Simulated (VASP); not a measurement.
Set up this calculation in VASP 6.6.1, as the native input.

| Quantity | Value |
| --- | --- |
| Task | single point |
| Functional | PBE |
| Potentials or basis | VASP PAW PBE potentials, release 64 (Sn_d, H) |
| Cutoff | 520 eV |
| k mesh | 4 × 4 × 4 |
| Occupations | gaussian, width 0.1 eV |
| Spin | no spin polarisation |
| Dipole correction | no |
| Further INCAR settings | ALGO = Normal; EDIFF = 1e-06; NBANDS = 34 |

The structure of SnH2 lies in POSCAR:

```
SnH2
1.0
    0.0000000000      4.3001640200      4.3001640200
    4.3001640200      0.0000000000      4.3001640200
    4.3001640200      4.3001640200      0.0000000000
Sn H
3 6
Direct
    0.0000000000      0.0000000000      0.0000000000
    0.7500000000      0.7500000000      0.7500000000
    0.2500000000      0.2500000000      0.2500000000
    0.5000000000      0.0000000000      0.0000000000
    0.0000000000      0.5000000000      0.0000000000
    0.0000000000      0.0000000000      0.5000000000
    0.0000000000      0.5000000000      0.5000000000
    0.5000000000      0.0000000000      0.5000000000
    0.5000000000      0.5000000000      0.0000000000
```

The input as run:

INCAR

```
SYSTEM = SnH2
ALGO     = Normal         ! electronic algorithm
EDIFF    = 1E-6           ! SCF threshold, eV
ENCUT    = 520            ! plane-wave cutoff, eV
GGA      = PE             ! functional
ISIF     = 2              ! what is computed and relaxed
ISMEAR   = 0              ! smearing method
LASPH    = .TRUE.         ! aspherical terms in the spheres
LCHARG   = .FALSE.        ! write CHGCAR
LREAL    = .FALSE.        ! projectors in reciprocal space
LWAVE    = .FALSE.        ! write WAVECAR
NBANDS   = 34             ! bands
NELM     = 60             ! most SCF steps
PREC     = Accurate       ! precision mode
SIGMA    = 0.1            ! smearing width, eV
```

KPOINTS

```
k-points
0
G
  4 4 4
  0 0 0
```

Potentials or basis: VASP PAW PBE potentials, release 64 (Sn_d, H).

Launch:

```console
$ cat potpaw_PBE.64/Sn_d/POTCAR potpaw_PBE.64/H/POTCAR > POTCAR
$ mpirun -np 1 vasp_std > vasp.out
```

It gave:

- Pressure: -4.5 GPa
- Band gap on the k mesh: zero (bands 24 and 25 overlap by 1.60 eV)

Caveat: the cell stands under tension; spin-orbit coupling is left out, which moves the levels of the heavy elements.

Wall time 110 s on 1 thread of Oxide Virtual Turin-like Processor, on a shared host, peak memory 0.28 GiB.
